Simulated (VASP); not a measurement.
Write the native input for VASP 6.6.1 that does the following.

| Item | Value |
| --- | --- |
| Task | single point |
| Functional | PBE |
| Potentials or basis | VASP PAW PBE potentials, release 64 (Ga_d, N) |
| Cutoff | 600 eV |
| k mesh | 4 × 4 × 4 |
| Occupations | gaussian, width 0.01 eV |
| Spin | no spin polarisation |
| Dipole correction | no |
| Further INCAR settings | ALGO = Normal; EDIFF = 1e-06; NBANDS = 16 |

The structure of GaN lies in POSCAR:

```
GaN
1.0
    0.0000000000      2.1085152350      2.1085152350
    2.1085152350      0.0000000000      2.1085152350
    2.1085152350      2.1085152350      0.0000000000
Ga N
1 1
Direct
    0.0000000000      0.0000000000      0.0000000000
    0.5000000000      0.5000000000      0.5000000000
```

These files were run (other wordings do the same):

INCAR

```
SYSTEM = GaN
PREC = Accurate ; ENCUT = 600
EDIFF = 1E-6 ; ISMEAR = 0
SIGMA = 0.01 ; LREAL = .False.
LASPH = .True. ; NELM = 120
ALGO = Normal ; ISIF = 2
LWAVE = .False. ; LCHARG = .False.
GGA = PE ; NBANDS = 16
GGA_COMPAT = .False.
```

KPOINTS

```
regular mesh
0
Gamma
  4 4 4
  0 0 0
```

Potentials or basis: VASP PAW PBE potentials, release 64 (Ga_d, N).

The run is started by

```sh
$ cat potpaw_PBE.64/Ga_d/POTCAR potpaw_PBE.64/N/POTCAR > POTCAR
$ mpirun -np 1 vasp_std > vasp.out
```

Results of the run:

```
Pressure               : 8.2 GPa
Band gap on the k mesh : 0.72 eV (least direct gap 2.80 eV)
```

Caveat: the k points lie up to 0.65 Å⁻¹ apart; the structure was generated, so it needn't be the stable form of GaN.

Run time: 3 s on 1 thread of Intel(R) Xeon(R) Platinum 8488C (Sapphire Rapids) (shared host), peak memory 0.13 GiB.
